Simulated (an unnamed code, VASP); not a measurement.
**Two plane-wave programs on SnO**

```
CELL_PARAMETERS angstrom
0.00000 2.60314 2.60314
2.60314 0.00000 2.60314
2.60314 2.60314 0.00000
ATOMIC_POSITIONS crystal
Sn 0.00000 0.00000 0.00000
O 0.25000 0.25000 0.25000
```

Change from the starting cell: hydrostatic strain -3.9%.

Alike in both runs: task single point; functional HSE06; k mesh 6 × 6 × 6; occupations fermi-dirac, width 0.02 eV; no spin polarisation.

|  | VASP | unnamed code |
| --- | --- | --- |
| version | VASP 6.6.1 | unnamed code |
| potentials or method | VASP PAW PBE potentials, release 64 (Sn_d, O) | plane waves, PAW |
| plane-wave cutoff (eV) | 520 | 420 |
| valence electrons in the cell | 20 | 20 |

VASP gave:

| Item | Value |
| --- | --- |
| pressure (GPa) | 10.8 |

Q: Which values does the unnamed code return?

A: Pressure (GPa): 10.5.

The unnamed code's warnings: filled band counts differ across k points, stress exchange threshold loose, stress scf threshold loose.
